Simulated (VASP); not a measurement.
## KRbF2: single point with PBE

Crystal: KRbF2.

```
K Rb F
1.0
     2.01094    1.16101    6.58349
    -2.01094    1.16101    6.58349
     0.00000   -2.32203    6.58349
K Rb F
1 1 2
Direct
  0.00000 0.00000 0.00000
  0.50000 0.50000 0.50000
  0.25432 0.25432 0.25432
  0.74568 0.74568 0.74568
```

```
Program             : VASP 6.6.1
Task                : single point
Functional          : PBE
Potentials or basis : VASP PAW PBE potentials, release 64 (K_sv, Rb_sv, F)
Cutoff              : 520 eV
k mesh              : 6 × 6 × 6
Occupations         : gaussian, width 0.01 eV
Spin                : no spin polarisation
```

```json
{
  "Pressure": "-1.4 GPa",
  "Largest force": "0.024 eV/Å",
  "Band gap on the k mesh": "5.44 eV"
}
```

Forces in eV/Å, atoms in the order of the input:
```
K    0.000  0.000  0.000
Rb   0.000  0.000  0.000
F    0.000  0.000 -0.024
F    0.000  0.000  0.024
```

Levels at points of the mesh, in eV from the valence-band top:
```csv
k point,band 12,band 13,band 14,band 15,band 16,band 17,band 18,band 19,band 20,band 21
"(0.00, 0.00, 0.00)",-0.28,-0.28,-0.01,-0.01,0.00,5.44,8.09,9.81,9.99,9.99
"(0.50, 0.00, 0.00)",-0.32,-0.26,-0.20,-0.12,-0.10,7.93,8.86,8.93,9.25,10.48
"(0.50, 0.50, 0.00)",-0.29,-0.28,-0.13,-0.04,-0.03,7.50,8.34,9.23,9.85,10.82
"(0.50, 0.50, 0.50)",-0.32,-0.15,-0.15,-0.14,-0.14,6.60,7.06,9.10,9.70,10.45
```

Wall time 4.9 min on 1 thread of Intel(R) Xeon(R) Platinum 8488C (Sapphire Rapids), with other jobs on the host, peak memory 0.39 GiB.

A k mesh can miss the band edges.
